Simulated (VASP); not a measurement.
Runs of VASP 6.6.1 on TaN. The structure is that of space group Fm-3m (No. 225), or close to it. The cells are those of the table. 

| task | cell | smearing | gap on the mesh (eV) | pressure (GPa) |
| --- | --- | --- | --- | --- |
| relaxation of cell and atoms | relaxed to 11 GPa from a = 3.062 Å, angles 60.0°, 2 atoms | fermi-dirac 0.15 eV | none | 11.0 |
| relaxation of cell and atoms | relaxed to 9 GPa from a = 3.076 Å, angles 60.0°, 2 atoms | fermi-dirac 0.15 eV | none | 9.0 |
| single point | a = 3.065 Å, angles 60.0°, 2 atoms | tetrahedron | none | 6.3 |
| single point | a = 3.022 Å, angles 60.0°, 2 atoms | fermi-dirac 0.15 eV | none | (a) |

Alike in all rows: level LDA; potentials or basis VASP PAW LDA potentials, release 64 (Ta_pv, N); no spin polarisation; k mesh 16 × 16 × 16; cutoff (eV) 600.

Fill in the values left out.

(a) 24.5.

Caveats: spin-orbit coupling is left out, which moves the levels of the heavy elements; the cell is relaxed towards a set pressure, so the run minimises the enthalpy, not the energy (at least some runs); the highest band is partly filled, so the run has too few bands (at least some runs); the cell stands under pressure (at least some runs); tetrahedron occupations give inexact forces and stress in metals (at least some runs).

A k mesh can miss the band edges, and the runs leave out spin-orbit coupling on Ta.

A gap of «none» marks levels without a gap at the run's occupations.

Wall times with 2 atoms in the input: LDA single point (2 runs), 28 to 32 s each; LDA cell relaxation (2 runs), 63 to 88 s each. They ran on one MPI rank of Intel Xeon (Emerald Rapids) or Intel Xeon 8481C. Launch command: `mpirun -np 1 vasp_std > vasp.out`. This isn't a like-for-like benchmark. The hosts were shared with other jobs.
